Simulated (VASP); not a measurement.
# Fe in VASP: density of states with PBE

Aim: the density of states of Fe with PBE.

Everything below comes from runs of VASP 6.6.1. Logs are shortened: lines on timing, memory, paths and dates and some standing lists are left out, and cuts for length are marked.

## (1) The cell of the first run

The cell holds a slab with vacuum, 1 atom: a = 2.452 Å, b = 2.452 Å, c = 16.000 Å, α = 90.00°, β = 90.00°, γ = 109.47°.

## (2) Density of states, PBE, collinear spin, ferromagnetic start

POSCAR

```
Fe
1.0
    2.4520239144      0.0000000000      0.0000000000
   -0.8173413048      2.3117903167      0.0000000000
    0.0000000000      0.0000000000     16.0000000000
Fe
1
Direct
    0.0000000000      0.0000000000      0.5000000000
```

INCAR.step1

```
ALGO = Normal
DIPOL = 0.5 0.5 0.500
EDIFF = 1E-7
ENCUT = 520
GGA = PE
IDIPOL = 3
ISIF = 2
ISMEAR = -1
ISPIN = 2
LASPH = T
LCHARG = T
LDIPOL = T
LMAXMIX = 4
LREAL = F
LWAVE = F
MAGMOM = 2.5
NBANDS = 14
NELM = 150
PREC = Accurate
SIGMA = 0.1
```

KPOINTS.step1

```
k-points
0
Gamma
  17 17 1
```

INCAR.step2

```
ALGO = Normal
DIPOL = 0.5 0.5 0.500
EDIFF = 1E-7
ENCUT = 520
GGA = PE
ICHARG = 11
IDIPOL = 3
ISIF = 2
ISMEAR = -5
ISPIN = 2
LASPH = T
LCHARG = F
LDIPOL = T
LMAXMIX = 4
LORBIT = 11
LREAL = F
LWAVE = F
MAGMOM = 2.5
NEDOS = 2001
NELM = 150
PREC = Accurate
SIGMA = 0.1
```

KPOINTS.step2

```
k-points
0
Gamma
  26 26 1
```

Potentials or basis: VASP PAW PBE potentials, release 64 (Fe).

Command:

```console
$ cat potpaw_PBE.64/Fe/POTCAR > POTCAR
$ cp INCAR.step1 INCAR
$ cp KPOINTS.step1 KPOINTS
$ mpirun -np 1 vasp_std > vasp.out
$ cp INCAR.step2 INCAR
$ cp KPOINTS.step2 KPOINTS
$ mpirun -np 1 vasp_std > vasp.out
```

OUTCAR:

```text
EDIFF = 1E-7
   ENCUT = 520
   GGA = PE
   ICHARG = 11
   ISIF = 2
   ISMEAR = -5
   ISPIN = 2
   LASPH = T
   LORBIT = 11
   LREAL = F
   NELM = 150
   PREC = Accurate

 ion  position               nearest neighbor table
   1  0.000  0.000  0.500-

  LATTYP: Found a base centered orthorhombic cell.
 ALAT       =     2.8313533341
 B/A-ratio  =     1.4142135624
 C/A-ratio  =     5.6510078793

  Lattice vectors:

 A1 = (   2.4520239144,   0.0000000000,   0.0000000000)
 A2 = (  -0.8173413048,   2.3117903167,   0.0000000000)
 A3 = (   0.0000000000,   0.0000000000,  16.0000000000)

Analysis of symmetry for initial positions (statically):
=====================================================================
 Subroutine PRICEL returns:
 Original cell was already a primitive cell.

 Routine SETGRP: Setting up the symmetry group for a
 base centered orthorhombic supercell.

 Subroutine GETGRP returns: Found  8 space group operations
 (whereof  8 operations were pure point group operations)
 out of a pool of  8 trial point group operations.

The static configuration has the point symmetry D_2h.

Analysis of symmetry for dynamics (positions and initial velocities):
=====================================================================
 Subroutine PRICEL returns:
 Original cell was already a primitive cell.

 Routine SETGRP: Setting up the symmetry group for a
 base centered orthorhombic supercell.

 Subroutine GETGRP returns: Found  8 space group operations
 (whereof  8 operations were pure point group operations)
 out of a pool of  8 trial point group operations.

The dynamic configuration has the point symmetry D_2h.

Analysis of structural, dynamic, and magnetic symmetry:
=====================================================================
 Subroutine PRICEL returns:
 Original cell was already a primitive cell.

 Routine SETGRP: Setting up the symmetry group for a
 base centered orthorhombic supercell.

 Subroutine GETGRP returns: Found  8 space group operations
 (whereof  8 operations were pure point group operations)
 out of a pool of  8 trial point group operations.

The overall configuration has the point symmetry D_2h.

 Subroutine INISYM returns: Found  8 space group operations
 (whereof  8 operations are pure point group operations),
 and found     1 'primitive' translations

----------------------------------------------------------------------------------------

                                     Primitive cell

  volume of cell :      90.6970

  direct lattice vectors                    reciprocal lattice vectors
     2.452023914  0.000000000  0.000000000     0.407826365  0.144188394  0.000000000
    -0.817341305  2.311790317  0.000000000     0.000000000  0.432565182  0.000000000
     0.000000000  0.000000000 16.000000000     0.000000000  0.000000000  0.062500000

  length of vectors
     2.452023914  2.452023914 16.000000000     0.432565182  0.432565182  0.062500000

  position of ions in fractional coordinates (direct lattice)
     0.000000000  0.000000000  0.500000000

  ion indices of the primitive-cell ions
   primitive index   ion index
                 1           1

----------------------------------------------------------------------------------------

 KPOINTS: k-points

Automatic generation of k-mesh.
 Grid dimensions read from file:
 generate k-points for:   26   26    1

 Generating k-lattice:

  Cartesian coordinates                     Fractional coordinates (reciprocal lattice)
     0.015685629  0.005545707  0.000000000     0.038461538  0.000000000  0.000000000
     0.000000000  0.016637122  0.000000000     0.000000000  0.038461538  0.000000000
     0.000000000  0.000000000  0.062500000     0.000000000  0.000000000  1.000000000

  Length of vectors
     0.016637122  0.016637122  0.062500000

  Shift w.r.t. Gamma in fractional coordinates (k-lattice)
     0.000000000  0.000000000  0.000000000

 TETIRR: Found   1027 inequivalent tetrahedra from     4056

 Subroutine IBZKPT returns following result:
 ===========================================

 Found    183 irreducible k-points:

 Following reciprocal coordinates:
            Coordinates               Weight
  0.000000  0.000000  0.000000      1.000000
  0.038462 -0.000000  0.000000      4.000000
  0.076923 -0.000000  0.000000      4.000000
  0.115385 -0.000000  0.000000      4.000000
  0.153846  0.000000  0.000000      4.000000
  0.192308  0.000000  0.000000      4.000000
[... 16 lines left out ...]
  0.346154  0.038462  0.000000      4.000000
  0.384615  0.038462  0.000000      4.000000
 [... further k-points ...]
   k-points           NKPTS =    183   k-points in BZ     NKDIM =    183   number of bands    NBANDS=      9
   number of dos      NEDOS =   2001   number of ions     NIONS =      1
   total plane-waves  NPLWV =  38880
   dimension x,y,z NGX =    18 NGY =   18 NGZ =  120
   dimension x,y,z NGXF=    36 NGYF=   36 NGZF=  240
   ions per type =               1
   NGX,Y,Z   is equivalent  to a cutoff of  12.20, 12.20, 12.47 a.u.
   NGXF,Y,Z  is equivalent  to a cutoff of  24.41, 24.41, 24.94 a.u.
 SYSTEM =  unknown system
   PREC   = accura    normal or accurate (medium, high low for compatibility)
   ISTART =      0    job   : 0-new  1-cont  2-samecut
   ICHARG =     11    charge: 1-file 2-atom 10-const
   ISPIN  =      2    spin polarized calculation?
   LNONCOLLINEAR =      F non collinear calculations
   LSORBIT =      F    spin-orbit coupling
   LASPH  =      T    aspherical Exc in radial PAW
   ENCUT  =  520.0 eV  38.22 Ry    6.18 a.u.   4.56  4.56 29.75*2*pi/ulx,y,z
   NELM   =    150;   NELMIN=  2; NELMDL=  0     # of ELM steps
   EDIFF  = 0.1E-06   stopping-criterion for ELM
   LREAL  =      F    real-space projection
   EDIFFG = 0.1E-05   stopping-criterion for IOM
   NSW    =      0    number of steps for IOM
   IBRION =     -1    ionic relax: 0-MD 1-quasi-New 2-CG
   NFREE  =      0    steps in history (QN), initial steepest desc. (CG)
   ISIF   =      2    stress and relaxation
   ISYM   =      2    0-nonsym 1-usesym 2-fastsym
   POTIM  = 0.5000    time-step for ionic-motion
   TEBEG  =    0.0;   TEEND  =   0.0 temperature during run
   PSTRESS=    0.0 pullay stress
   NELECT =       8.0000    total number of electrons
   NUPDOWN=      -1.0000    fix difference up-down
   EMIN   =  10.00;   EMAX   =-10.00  energy-range for DOS
   EFERMI =   0.00;   METHOD = LEGACY
   ISMEAR =    -5;   SIGMA  =   0.10  broadening in eV -4-tet -1-fermi 0-gaus
   EFERMI_NEDOS =   21; number of points for ismear=-14 and -15
   IALGO  =     38    algorithm
   IMIX   =      4    mixing-type and parameters
     AMIX     =   0.40;   BMIX     =  1.00
     AMIX_MAG =   1.60;   BMIX_MAG =  1.00
  volume/ion in A,a.u.               =      90.70       612.05
  Fermi-wavevector in a.u.,A,eV,Ry     =   0.728742  1.377123  7.225576  0.531065
  Thomas-Fermi vector in A             =   1.820291
   LORBIT       =     11    0 simple, 1 ext, 2 COOP (PROOUT), +10 PAW based schemes
   GGA     = PE    functional components
   LHFCALC =     F    Hartree Fock is set to
   AEXX    =    0.0000 exact exchange contribution
   IVDW    =     0    specifies the selected vdW correction
   LEPSILON=     F    determine dielectric tensor
   LRPA    =     F    only Hartree local field effects (RPA)
 spin polarized calculation
 Fermi weights with tetrahedron method with Bloechl corrections
  energy-cutoff  :      520.00
  volume of cell :       90.70
 maximum number of plane-waves:      2489

 number of electron       7.9999994 magnetization       2.9135799

 dipolmoment           0.000000      0.000000     -0.000000 electrons x Angstroem

 Free energy of the ion-electron system (eV)
  ---------------------------------------------------
  ext. energy  EPLUGINS =         0.00000000
  ---------------------------------------------------
  free energy    TOTEN  =        -6.57563519 eV

  energy without entropy =       -6.57563519  energy(sigma->0) =       -6.57563519

 E-fermi :  -3.0632     XC(G=0):  -2.8750

 val. band max:       -3.0631355699   @ k =   0.1538   0.0000   0.0000
 cond. band min:      -3.0428643708   @ k =   0.3846   0.0385   0.0000
 fundamental gap:      0.0202711991
 Fermi energy:        -3.0632092337

 spin component 1

 k-point     1 :       0.0000    0.0000    0.0000
  band No.  band energies     occupation
      1      -8.7899      1.00000
      2      -6.0113      1.00000
      3      -6.0043      1.00000
      4      -4.5091      1.00000
      5      -4.3967      1.00000
      6      -4.1390      1.00000
      7      -2.9694      0.00000
      8       0.9964      0.00000
      9       1.7802      0.00000
[... 265 lines left out ...]
 k-point    24 :       0.3846    0.0385    0.0000
  band No.  band energies     occupation
      1      -6.8910      1.00000
      2      -6.1868      1.00000
      3      -5.2389      1.00000
      4      -4.4013      1.00000
      5      -3.9106      1.00000
      6      -3.0429      0.40919
      7       2.1980      0.00000
      8       4.0671      0.00000
      9       5.4933      0.00000

 [... further k-points ...]

 spin component 2

 k-point     1 :       0.0000    0.0000    0.0000
  band No.  band energies     occupation
      1      -8.1553      1.00000
      2      -3.8762      1.00000
      3      -3.2985      1.00000
      4      -2.6305      0.00000
      5      -1.5316      0.00000
      6      -1.4459      0.00000
      7      -1.3404      0.00000
      8       1.0474      0.00000
      9       1.6986      0.00000
[... 265 lines left out ...]
 k-point    24 :       0.3846    0.0385    0.0000
  band No.  band energies     occupation
      1      -5.1314      1.00000
      2      -3.9272      1.00000
      3      -2.5037      0.00000
      4      -1.9945      0.00000
      5      -1.5830      0.00000
      6      -0.8722      0.00000
      7       2.8844      0.00000
      8       4.9634      0.00000
      9       5.7058      0.00000

 [... further k-points ...]

------------------------ aborting loop because EDIFF is reached ----------------------------------------

 vacuum level on the upper side and lower side of the slab       (xc-potential included)        -0.005        -0.005

  FORCE on cell =-STRESS in cart. coord.  units (eV):
  Direction    XX          YY          ZZ          XY          YZ          ZX
  --------------------------------------------------------------------------------------
  -------------------------------------------------------------------------------------
  Total       -1.2159768     -1.5686967      0.0909450     -0.4988212      0.0000000      0.0000000
  in kB      -21.4804197    -27.7112707      1.6065568     -8.8117540      0.0000000      0.0000000
  external PRESSURE =     -15.8617112 kB  Pullay stress =       0.0000000 kB

 VOLUME and BASIS-vectors are now :
 -----------------------------------------------------------------------------
  energy-cutoff  :      520.00
  volume of cell :       90.70
      direct lattice vectors                 reciprocal lattice vectors
     2.452023914  0.000000000  0.000000000     0.407826365  0.144188394  0.000000000
    -0.817341305  2.311790317  0.000000000     0.000000000  0.432565182  0.000000000
     0.000000000  0.000000000 16.000000000     0.000000000  0.000000000  0.062500000

 POSITION                                       TOTAL-FORCE (eV/Angst)
 -----------------------------------------------------------------------------------
      0.00000      0.00000      8.00000         0.000000      0.000000      0.000000
 -----------------------------------------------------------------------------------
    total drift:                                0.000000     -0.000000      0.000000

  FREE ENERGIE OF THE ION-ELECTRON SYSTEM (eV)
  ---------------------------------------------------
  free  energy   TOTEN  =        -6.5756351901 eV

  energy  without entropy=       -6.5756351901  energy(sigma->0) =       -6.57563519

 vacuum level on the upper side and lower side of the slab         1.468         1.468

 total charge

# of ion       s       p       d       tot
------------------------------------------
    1        0.472   0.277   6.156   6.905

 magnetization (x)

# of ion       s       p       d       tot
------------------------------------------
    1        0.019  -0.003   2.821   2.837
```

It took 3 min on 1 thread of Intel Xeon 6975P-C (Granite Rapids), shared host; peak memory 0.39 GiB.

What came out:

- Net moment: 2.91 μB per cell
- Site moments: Fe +2.84 μB
- Valence electrons inside the program's atomic spheres: Fe 6.91

Caveat: tetrahedron occupations give inexact forces and stress in metals.
